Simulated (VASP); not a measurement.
Input of a VASP 6.6.1 run:

INCAR

```
SYSTEM = BN
PREC = Accurate ; ENCUT = 600
EDIFF = 1E-6 ; ISMEAR = 0
SIGMA = 0.01 ; LREAL = .False.
LASPH = .True. ; NELM = 120
ALGO = Normal ; ISIF = 2
LWAVE = .False. ; LCHARG = .False.
GGA = PE ; IVDW = 12
NBANDS = 16 ; GGA_COMPAT = .False.
```

File KPOINTS:

```
regular mesh
0
Gamma
  10 10 4
  0 0 0
```

File POSCAR:

```
BN
1.0
    2.5019561385      0.0000000000      0.0000000000
   -1.2509780692      2.1667575751      0.0000000000
    0.0000000000      0.0000000000      6.2863928131
B N
2 2
Direct
    0.3333333333      0.6666666667      0.2500000000
    0.6666666667      0.3333333333      0.7500000000
    0.6666666667      0.3333333333      0.2500000000
    0.3333333333      0.6666666667      0.7500000000
```

Potentials or basis: VASP PAW PBE potentials, release 64 (B, N).

Run with:

```bash
$ cat potpaw_PBE.64/B/POTCAR potpaw_PBE.64/N/POTCAR > POTCAR
$ mpirun -np 1 vasp_std > vasp.out
```

Question: Estimate the dispersion energy per atom.

Answer: -0.151 eV.

Question: What does it give for the band gap on the k mesh?

Answer: 4.14 eV (least direct gap 4.51 eV).

Question: What does it give for the pressure?

Answer: 1.9 GPa.

Stress tensor (GPa, compression positive):
```
1.95 0.00 0.00
0.00 1.95 0.00
0.00 0.00 1.74
```

A k mesh can miss the band edges.

The PBE+D3(BJ) single point behind this (4 atoms in its input) took 19 s (wall time) on one MPI rank of Intel Xeon 8481C. The host was shared with other jobs.
